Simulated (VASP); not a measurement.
NaInH4:

```
CELL_PARAMETERS angstrom
0.00000 3.45071 3.45071
3.45071 0.00000 3.45071
3.45071 3.45071 0.00000
ATOMIC_POSITIONS crystal
Na 0.25000 0.25000 0.25000
In 0.00000 0.00000 0.00000
H 0.62602 0.62602 0.62602
H 0.62602 0.62602 0.12194
H 0.62602 0.12194 0.62602
H 0.12194 0.62602 0.62602
```

| Quantity | Value |
| --- | --- |
| Program | VASP 6.6.1 |
| Task | relaxation of cell and atoms |
| Functional | PBEsol |
| Potentials or basis | VASP PAW PBE potentials, release 64 (Na_pv, In_d, H) |
| Cutoff | 500 eV |
| k mesh | 6 × 6 × 6 |
| Occupations | fermi-dirac, width 0.03 eV |
| Spin | no spin polarisation |

At the start: pressure -7.9 GPa; volume 13.70 Å³/atom.

**Question.** How do energy, volume and symmetry change on relaxing?

**Answer.** Over 12 steps the energy falls by 133.8 meV/atom and the volume is 9.73 Å³/atom (-29.0 %); space group F-43m (No. 216, to 0.1 Å) before and after.

The path:
| step | energy change (eV) | largest force (eV/Å) | pressure (GPa) | volume (Å³) |
| --- | --- | --- | --- | --- |
| 1 | 0.0000 | 0.0363 | -7.94 | 82.18 |
| 2 | -0.3685 | 0.0279 | -6.99 | 74.36 |
| 3 | -0.7391 | 0.0020 | -3.38 | 63.53 |
| 4 | -0.0709 | 0.1177 | 22.10 | 45.13 |
| 5 | -0.7917 | 0.0315 | -1.26 | 59.97 |
| 6 | -0.7982 | 0.0433 | 0.09 | 58.23 |
| 7 | -0.7980 | 0.0407 | -0.26 | 58.66 |
| 8 | -0.7985 | 0.0391 | -0.25 | 58.64 |
| 9 | -0.7998 | 0.0333 | -0.24 | 58.59 |
| 10 | -0.8018 | 0.0192 | -0.19 | 58.49 |
| 11 | -0.8024 | 0.0120 | -0.03 | 58.28 |
| 12 | -0.8027 | 0.0006 | -0.09 | 58.36 |

Final structure:
```cif
data_structure
_symmetry_space_group_name_H-M 'P 1'
_symmetry_Int_Tables_number 1
_cell_length_a 4.3538
_cell_length_b 4.3538
_cell_length_c 4.3538
_cell_angle_alpha 60.000
_cell_angle_beta 60.000
_cell_angle_gamma 60.000
_cell_volume 58.36
loop_
_atom_site_label
_atom_site_type_symbol
_atom_site_fract_x
_atom_site_fract_y
_atom_site_fract_z
_atom_site_occupancy
Na1 Na 0.25000 0.25000 0.25000 1
In1 In 0.00000 0.00000 0.00000 1
H1 H 0.62166 0.62166 0.62166 1
H2 H 0.62166 0.62166 0.13502 1
H3 H 0.62166 0.13502 0.62166 1
H4 H 0.13502 0.62166 0.62166 1
```

Caveat: the volume moved by over 15 % at a fixed basis, so the end points are rough; the PAW data sets were made with another functional, which shifts forces and pressure a little.

Cost: the PBEsol cell relaxation behind this (6 atoms in its input) needed 2.9 min of wall time on one MPI rank of Intel Xeon (Emerald Rapids). Command: `mpirun -np 1 vasp_std > vasp.out`. The host was shared, so the time is rough.
